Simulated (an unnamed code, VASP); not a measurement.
# Two plane-wave programs on Ge5P

```
Ge P
1.0
    -3.65299    3.65299    2.60057
     3.65299   -3.65299    2.60057
     3.65299    3.65299   -2.60057
Ge P
5 1
Direct
  0.75669 0.75669 0.51337
  0.24331 0.24331 0.48663
  0.75669 0.24331 0.00000
  0.24331 0.75669 0.00000
  0.50000 0.50000 0.00000
  0.00000 0.00000 0.00000
```

Alike in both runs: functional PBE; k mesh 10 × 10 × 10; occupations gaussian, width 0.1 eV; no spin polarisation.

The unnamed code relaxed the structure, and its values are those at the end. VASP's run is a single point on that final structure, the one shown.

```csv
,VASP,unnamed code
version,VASP 6.6.1,unnamed code
potentials or method,"VASP PAW PBE potentials, release 64 (Ge_d, P)","scalar-relativistic, plane waves, PAW"
plane-wave cutoff (eV),520,420
valence electrons in the cell,75,75
```

```csv
,VASP,unnamed code,unnamed code less VASP
gap on the k mesh at the Fermi level (eV),none,none,-
pressure (GPa),0.0,0.0,+0.01
```

A gap of «none» marks a metal or a gap that the smearing closes. With one functional, cell and mesh, what is left measures potentials, basis and numerics.

How long it took:

- unnamed code: 6.5 min of wall time on 1 thread of an Intel Xeon at 2.5 GHz (Skylake/Cascade Lake), started by `dft run input.yaml --threads 1 --pin off --max-ram 2560MiB --backend cpu --events-out ev --progress --plain --runs-dir out`.

Each run was timed once on a shared host, so it is rough. The unnamed code's time covers its whole relaxation, of 5 steps. The unnamed code was a development build. These times show the scale of the cost.
